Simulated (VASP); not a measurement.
# KScS2 in VASP: settings compared, part 2 of 3

VASP 6.6.1. The steps go on from the part before.

## (3) Single point, PBEsol

This run uses another cell than the first one, of 22.15 Å³/atom.

INCAR reads:

```
ALGO = Normal
EDIFF = 1E-7
ENCUT = 520
GGA = PS
ISIF = 2
ISMEAR = -1
LASPH = T
LCHARG = T
LELF = T
LREAL = Auto
LVHAR = T
LWAVE = F
NBANDS = 78
NELM = 100
PREC = Accurate
SIGMA = 0.039
```

KPOINTS reads:

```
k-points
0
Gamma
  2 2 2
```

POSCAR reads:

```
KScS2
1.0
    8.0590050000      0.0000000000      0.0000000000
    0.0000000000      8.0590050000      0.0000000000
    0.0000000000      0.0000000000      5.4576950000
K S Sc
4 8 4
Direct
   -0.0059553258      0.0041703659      0.0008758276
   -0.0062434506      0.5033343446      0.0051290884
    0.4976856324     -0.0057091415      0.0026522186
    0.4986832742      0.4955732128      0.0024448050
    0.0041039806      0.0016484665      0.4783528578
    0.2416692880      0.2542189762     -0.0120644338
    0.0066601274      0.4960841940      0.5106877537
    0.2448982225      0.7434955060      0.0141235448
    0.5028361442      0.0021026169      0.4913042960
    0.7422192938      0.2423208572     -0.0064213922
    0.4953821222      0.5154050655      0.4909317945
    0.7437655145      0.7481181610      0.0040081023
    0.2623487639      0.2493620490      0.5135539820
    0.2529955001      0.7558356149      0.4970812770
    0.7524653478      0.2502182341      0.5117515728
    0.7610851464      0.7602324356      0.4813645687
```

Potentials or basis: VASP PAW PBE potentials, release 64 (K_sv, S, Sc_sv).

Run with:

```console
$ cat potpaw_PBE.64/K_sv/POTCAR potpaw_PBE.64/S/POTCAR potpaw_PBE.64/Sc_sv/POTCAR > POTCAR
$ mpirun -np 1 vasp_std > vasp.out
```

OUTCAR:

```text
EDIFF = 1E-7
   ENCUT = 520
   GGA = PS
   ISIF = 2
   ISMEAR = -1
   LASPH = T
   LREAL = Auto
   NELM = 100
   PREC = Accurate

 ion  position               nearest neighbor table
   1  0.994  0.004  0.001-   5 2.61  10 2.79   6 2.84   5 2.85  12 2.89   8 2.92
   2  0.994  0.503  0.005-   7 2.70   7 2.76   8 2.80  12 2.82   6 2.83  10 2.92
   3  0.498  0.994  0.003-   9 2.67   9 2.79  12 2.81  10 2.81   8 2.87   6 2.94
   4  0.499  0.496  0.002-  11 2.67  11 2.80  10 2.83  12 2.84   6 2.84   8 2.86
   5  0.004  0.002  0.478-   1 2.61  16 2.76  14 2.82   1 2.85  15 2.86  13 2.89
   6  0.242  0.254  0.988-  13 2.59   2 2.83   1 2.84   4 2.84  13 2.87   3 2.94
[... 8 lines left out ...]
  15  0.752  0.250  0.512-  10 2.63  10 2.83   9 2.84   7 2.85   5 2.86  11 2.98
  16  0.761  0.760  0.481-  12 2.61   5 2.76   9 2.85  12 2.86   7 2.91  11 2.91

  LATTYP: Found a simple tetragonal cell.
 ALAT       =     8.0590050000
 C/A-ratio  =     0.6772169765

  Lattice vectors:

 A1 = (   8.0590050000,   0.0000000000,   0.0000000000)
 A2 = (   0.0000000000,   8.0590050000,   0.0000000000)
 A3 = (   0.0000000000,   0.0000000000,   5.4576950000)

Analysis of symmetry for initial positions (statically):
=====================================================================
 Subroutine PRICEL returns:
 Original cell was already a primitive cell.

 Routine SETGRP: Setting up the symmetry group for a
 simple tetragonal supercell.

 Subroutine GETGRP returns: Found  1 space group operations
 (whereof  1 operations were pure point group operations)
 out of a pool of 16 trial point group operations.

The static configuration has the point symmetry C_1 .

Analysis of symmetry for dynamics (positions and initial velocities):
=====================================================================
 Subroutine PRICEL returns:
 Original cell was already a primitive cell.

 Routine SETGRP: Setting up the symmetry group for a
 simple tetragonal supercell.

 Subroutine GETGRP returns: Found  1 space group operations
 (whereof  1 operations were pure point group operations)
 out of a pool of 16 trial point group operations.

The dynamic configuration has the point symmetry C_1 .

 Subroutine INISYM returns: Found  1 space group operations
 (whereof  1 operations are pure point group operations),
 and found     1 'primitive' translations

----------------------------------------------------------------------------------------

                                     Primitive cell

  volume of cell :     354.4640

  direct lattice vectors                    reciprocal lattice vectors
     8.059005000  0.000000000  0.000000000     0.124084797  0.000000000  0.000000000
     0.000000000  8.059005000  0.000000000     0.000000000  0.124084797  0.000000000
     0.000000000  0.000000000  5.457695000     0.000000000  0.000000000  0.183227535

  length of vectors
     8.059005000  8.059005000  5.457695000     0.124084797  0.124084797  0.183227535

  position of ions in fractional coordinates (direct lattice)
     0.994044674  0.004170366  0.000875828
     0.993756549  0.503334345  0.005129088
     0.497685632  0.994290859  0.002652219
     0.498683274  0.495573213  0.002444805
     0.004103981  0.001648467  0.478352858
[... 62 lines left out ...]
  0.500000  0.500000  0.000000      1.000000
  0.000000  0.000000  0.500000      1.000000
  0.500000  0.000000  0.500000      1.000000
  0.000000  0.500000  0.500000      1.000000
  0.500000  0.500000  0.500000      1.000000
   k-points           NKPTS =      8   k-points in BZ     NKDIM =      8   number of bands    NBANDS=     78
   number of dos      NEDOS =    301   number of ions     NIONS =     16
   total plane-waves  NPLWV = 151200
   dimension x,y,z NGX =    60 NGY =   60 NGZ =   42
   dimension x,y,z NGXF=   120 NGYF=  120 NGZF=   84
   ions per type =               4   8   4
   NGX,Y,Z   is equivalent  to a cutoff of  12.38, 12.38, 12.79 a.u.
   NGXF,Y,Z  is equivalent  to a cutoff of  24.75, 24.75, 25.59 a.u.
 SYSTEM =  unknown system
   PREC   = accura    normal or accurate (medium, high low for compatibility)
   ISTART =      0    job   : 0-new  1-cont  2-samecut
   ICHARG =      2    charge: 1-file 2-atom 10-const
   ISPIN  =      1    spin polarized calculation?
   LNONCOLLINEAR =      F non collinear calculations
   LSORBIT =      F    spin-orbit coupling
   LASPH  =      T    aspherical Exc in radial PAW
   ENCUT  =  520.0 eV  38.22 Ry    6.18 a.u.  14.98 14.98 10.15*2*pi/ulx,y,z
   NELM   =    100;   NELMIN=  2; NELMDL= -5     # of ELM steps
   EDIFF  = 0.1E-06   stopping-criterion for ELM
   LREAL  =      T    real-space projection
   EDIFFG = 0.1E-05   stopping-criterion for IOM
   NSW    =      0    number of steps for IOM
   IBRION =     -1    ionic relax: 0-MD 1-quasi-New 2-CG
   NFREE  =      0    steps in history (QN), initial steepest desc. (CG)
   ISIF   =      2    stress and relaxation
   ISYM   =      2    0-nonsym 1-usesym 2-fastsym
   POTIM  = 0.5000    time-step for ionic-motion
   TEBEG  =    0.0;   TEEND  =   0.0 temperature during run
   PSTRESS=    0.0 pullay stress
   NELECT =     128.0000    total number of electrons
   NUPDOWN=      -1.0000    fix difference up-down
   EMIN   =  10.00;   EMAX   =-10.00  energy-range for DOS
   EFERMI =   0.00;   METHOD = LEGACY
   ISMEAR =    -1;   SIGMA  =   0.04  broadening in eV -4-tet -1-fermi 0-gaus
   EFERMI_NEDOS =   21; number of points for ismear=-14 and -15
   IALGO  =     38    algorithm
   IMIX   =      4    mixing-type and parameters
     AMIX     =   0.40;   BMIX     =  1.00
     AMIX_MAG =   1.60;   BMIX_MAG =  1.00
  volume/ion in A,a.u.               =      22.15       149.50
  Fermi-wavevector in a.u.,A,eV,Ry     =   1.165791  2.203026 18.491259  1.359069
  Thomas-Fermi vector in A             =   2.302313
   LORBIT       =      0    0 simple, 1 ext, 2 COOP (PROOUT), +10 PAW based schemes
   GGA     = PS    functional components
   LHFCALC =     F    Hartree Fock is set to
   AEXX    =    0.0000 exact exchange contribution
   IVDW    =     0    specifies the selected vdW correction
   LEPSILON=     F    determine dielectric tensor
   LRPA    =     F    only Hartree local field effects (RPA)
 non-spin polarized calculation
  energy-cutoff  :      520.00
  volume of cell :      354.46
 maximum number of plane-waves:      9588
 NGX is ok and might be reduce to    60
   NGX = 29   NGY = 29   NGZ = 21

 number of electron     127.9999999 magnetization

 Free energy of the ion-electron system (eV)
  ---------------------------------------------------
  ext. energy  EPLUGINS =         0.00000000
  ---------------------------------------------------
  free energy    TOTEN  =       -85.84745083 eV

  energy without entropy =      -85.82919365  energy(sigma->0) =      -85.83832224

 E-fermi :   2.8666     XC(G=0):  -9.6784

 val. band max:        2.8243477767   @ k =   0.0000   0.0000   0.0000
 cond. band min:       2.9142111799   @ k =   0.0000   0.0000   0.0000
 fundamental gap:      0.0898634032
 Fermi energy:         2.8665854025

 k-point     1 :       0.0000    0.0000    0.0000
  band No.  band energies     occupation
      1     -47.6555      2.00000
      2     -47.5654      2.00000
      3     -47.5058      2.00000
      4     -47.4683      2.00000
      5     -26.3636      2.00000
      6     -26.3321      2.00000
[... 621 lines left out ...]
     75       4.8981      0.00000
     76       4.9078      0.00000
 [bands above 76 left out]

------------------------ aborting loop because EDIFF is reached ----------------------------------------

  FORCE on cell =-STRESS in cart. coord.  units (eV):
  Direction    XX          YY          ZZ          XY          YZ          ZX
  --------------------------------------------------------------------------------------
  -------------------------------------------------------------------------------------
  Total       -3.6470059     -3.8586118      0.9467553     -0.0415149     -0.0100233      0.1010522
  in kB      -16.4844678    -17.4409267      4.2793341     -0.1876472     -0.0453054      0.4567558
  external PRESSURE =      -9.8820201 kB  Pullay stress =       0.0000000 kB

 VOLUME and BASIS-vectors are now :
 -----------------------------------------------------------------------------
  energy-cutoff  :      520.00
  volume of cell :      354.46
      direct lattice vectors                 reciprocal lattice vectors
     8.059005000  0.000000000  0.000000000     0.124084797  0.000000000  0.000000000
     0.000000000  8.059005000  0.000000000     0.000000000  0.124084797  0.000000000
     0.000000000  0.000000000  5.457695000     0.000000000  0.000000000  0.183227535

 POSITION                                       TOTAL-FORCE (eV/Angst)
 -----------------------------------------------------------------------------------
      8.01101      0.03361      0.00478         0.258188     -0.242392     -1.079853
      8.00869      4.05637      0.02799        -0.105477     -0.225593      0.215561
      4.01085      8.01300      0.01448        -0.341108      0.095805     -0.561411
      4.01889      3.99383      0.01334         0.000048      0.060617     -0.512393
      0.03307      0.01328      2.61070        -0.141208     -0.093343      1.293245
      1.94761      2.04875      5.39185         0.254808     -0.289943     -0.512338
[... 8 lines left out ...]
      6.06412      2.01651      2.79298         0.176191      0.117359      0.296175
      6.13359      6.12672      2.62714        -0.079618     -0.176257     -0.280788
 -----------------------------------------------------------------------------------
    total drift:                                0.000836     -0.000884     -0.006619

  FREE ENERGIE OF THE ION-ELECTRON SYSTEM (eV)
  ---------------------------------------------------
  free  energy   TOTEN  =       -85.8474508282 eV

  energy  without entropy=      -85.8291936454  energy(sigma->0) =      -85.83832224
```

Run time: 4.6 min. Hardware: 1 thread of Intel Xeon 6975P-C (Granite Rapids), shared host; peak memory 0.44 GiB.

What came out:

```
Free energy            : -85.8475 eV
Pressure               : -1.0 GPa
Largest force          : 1.304 eV/Å
Band gap on the k mesh : 0.09 eV
```

Forces in eV/Å, atoms in the order of the input:
```
K    0.258 -0.242 -1.080
K   -0.105 -0.226  0.216
K   -0.341  0.096 -0.561
K    0.000  0.061 -0.512
S   -0.141 -0.093  1.293
S    0.255 -0.290 -0.512
S   -0.206  0.055 -0.367
S   -0.007  0.325  0.203
S    0.000  0.216  0.636
S    0.084  0.294 -0.413
S    0.021 -0.176  0.631
S    0.162  0.090  0.402
Sc  -0.159  0.273  0.397
Sc   0.083 -0.323 -0.347
Sc   0.176  0.117  0.296
Sc  -0.080 -0.176 -0.281
```

Caveat: the k points lie up to 0.58 Å⁻¹ apart; the atoms stand as in a frame of molecular dynamics; the PAW data sets were made with another functional, which shifts forces and pressure a little. A k mesh can miss the band edges.

## (4) Single point, PBE

INCAR reads:

```
SYSTEM = KScS2
ALGO = Normal ; EDIFF = 1E-6
ENCUT = 520 ; GGA = PE
ISIF = 2 ; ISMEAR = -1
LASPH = .TRUE. ; LCHARG = .FALSE.
LREAL = Auto ; LWAVE = .FALSE.
NBANDS = 78 ; NELM = 100
PREC = Accurate ; SIGMA = 0.02
```

KPOINTS reads:

```
k-points
0
G
  2 2 2
  0 0 0
```

POSCAR reads:

```
KScS2
1.0
    8.0705193283      0.0000000000      0.0000000000
    0.0000000000      8.0705193283      0.0000000000
    0.0000000000      0.0000000000      5.4654928633
K S Sc
4 8 4
Direct
    0.0026383680      0.0016774633     -0.0056668265
   -0.0006295753      0.5037278067      0.0005595104
    0.5005711325     -0.0009140676     -0.0065745214
    0.4997955938      0.4988728527     -0.0029567324
   -0.0012450252      0.0042371499      0.5031546228
    0.2515352380      0.2452243678      0.0031428090
   -0.0009293082      0.4968095406      0.4961590963
    0.2503791786      0.7498419561     -0.0005942739
    0.4982970533      0.0011419339      0.5065387641
    0.7521731568      0.2474234828     -0.0046996676
    0.5009722219      0.5038027709      0.5030616760
    0.7466068483      0.7514236387     -0.0016309600
    0.2459804530      0.2471293257      0.4970027531
    0.2491723169      0.7487734995      0.5033187434
    0.7509794294      0.2526220330      0.5084062992
    0.7533782837      0.7486173757      0.5003433484
```

Run with:

```console
$ cat potpaw_PBE.64/K_sv/POTCAR potpaw_PBE.64/S/POTCAR potpaw_PBE.64/Sc_sv/POTCAR > POTCAR
$ mpirun -np 1 vasp_std > vasp.out
```

Run time: 4.3 min. Hardware: 1 thread of Intel Xeon 6975P-C (Granite Rapids), shared host; peak memory 0.44 GiB.

It converged, with:

```
Free energy            : -81.3143 eV
Pressure               : 1.2 GPa
Largest force          : 0.721 eV/Å
Band gap on the k mesh : 0.03 eV
```

Forces in eV/Å, atoms in the order of the input:
```
K   -0.133 -0.192  0.486
K    0.046 -0.157 -0.200
K    0.016  0.041  0.701
K   -0.012 -0.091  0.337
S    0.026 -0.025 -0.463
S   -0.055  0.310  0.158
S   -0.032  0.088  0.254
S   -0.030 -0.043 -0.106
S   -0.075  0.021 -0.717
S   -0.063  0.123 -0.281
S    0.020  0.083 -0.324
S    0.228 -0.045  0.006
Sc   0.059 -0.114 -0.151
Sc   0.236  0.042  0.065
Sc  -0.044 -0.049  0.224
Sc  -0.189  0.008  0.012
```

Stress tensor (GPa, compression positive):
```
 0.60  0.00  0.01
 0.00  0.59 -0.01
 0.01 -0.01  2.42
```

Levels at points of the mesh, in eV from the valence-band top:
```
           k point  band 60  band 61  band 62  band 63  band 64  band 65  band 66  band 67  band 68  band 69
(0.00, 0.00, 0.00)    -0.54    -0.54    -0.40    -0.02     0.00     0.03     0.54     0.54     1.03     1.28
(0.50, 0.00, 0.00)    -0.82    -0.72    -0.70    -0.47    -0.45     0.81     0.92     0.97     1.04     1.25
(0.00, 0.50, 0.00)    -0.83    -0.72    -0.70    -0.48    -0.44     0.84     0.89     0.98     1.03     1.23
(0.50, 0.50, 0.00)    -0.83    -0.39    -0.39    -0.36    -0.36     0.88     0.89     0.91     0.92     1.37
(0.00, 0.00, 0.50)    -1.13    -1.05    -1.05    -0.52    -0.52     0.07     1.04     1.70     1.70     1.84
(0.50, 0.00, 0.50)    -1.05    -0.93    -0.92    -0.80    -0.79     0.81     0.91     1.80     1.83     1.93
(0.00, 0.50, 0.50)    -1.06    -0.94    -0.91    -0.81    -0.77     0.84     0.89     1.79     1.83     1.93
(0.50, 0.50, 0.50)    -1.03    -1.02    -1.01    -0.99    -0.98     1.39     1.45     1.48     1.52     1.58
```

Caveat: the k points lie up to 0.57 Å⁻¹ apart; the atoms stand as in a frame of molecular dynamics.

(Part 2 of 3 ends here.)
